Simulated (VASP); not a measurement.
Write the native input for VASP 6.6.1 that does the following.

| Item | Value |
| --- | --- |
| Task | electric field gradients |
| Functional | PBE |
| Potentials or basis | VASP PAW PBE potentials, release 64 (Ga_d) |
| Cutoff | 400 eV |
| k mesh | 9 × 9 × 8 |
| Occupations | fermi-dirac, width 0.05 eV |
| Spin | no spin polarisation |
| Dipole correction | no |
| Further INCAR settings | ALGO = Normal; EDIFF = 1e-08; NBANDS = 34 |

The structure of Ga lies in POSCAR:

```
Ga
1.0
    2.2553500000     -3.8224000000      0.0000000000
    2.2553500000      3.8224000000      0.0000000000
    0.0000000000      0.0000000000      4.6522010000
Ga
4
Direct
    0.1525000000      0.8475000000      0.0785000000
    0.6525000000      0.3475000000      0.4215000000
    0.8475000000      0.1525000000      0.9215000000
    0.3475000000      0.6525000000      0.5785000000
```

This cell differs from its parent crystal: zz strain of +3 %.

The input as run:

INCAR

```
PREC = Accurate ; ENCUT = 400
EDIFF = 1E-8 ; ISMEAR = -1
SIGMA = 0.05 ; LREAL = False
LASPH = True ; NELM = 120
ALGO = Normal ; ISIF = 2
LWAVE = False ; LCHARG = False
GGA = PE ; LEFG = True
NBANDS = 34 ; GGA_COMPAT = False
```

KPOINTS

```
Automatic mesh
0
Gamma
  9 9 8
```

Potentials or basis: VASP PAW PBE potentials, release 64 (Ga_d).

Command:

```sh
$ cat potpaw_PBE.64/Ga_d/POTCAR > POTCAR
$ mpirun -np 1 vasp_std > vasp.out
```

It gave:

```
Pressure                                : 0.5 GPa
Largest force                           : 0.514 eV/Å
Band gap on the k mesh                  : zero (bands 26 and 27 overlap by 1.19 eV)
Largest electric field gradient by atom : Ga -50.4 V/Å²
```

Caveat: the cell differs from its parent crystal (zz strain of +3 %); without QUAD_EFG the Cq values of the log hold for a quadrupole moment of 1 mb, not for the nuclei.

Wall time 4.5 min on 1 thread of Oxide Virtual Turin-like Processor (shared host), peak memory 0.24 GiB.
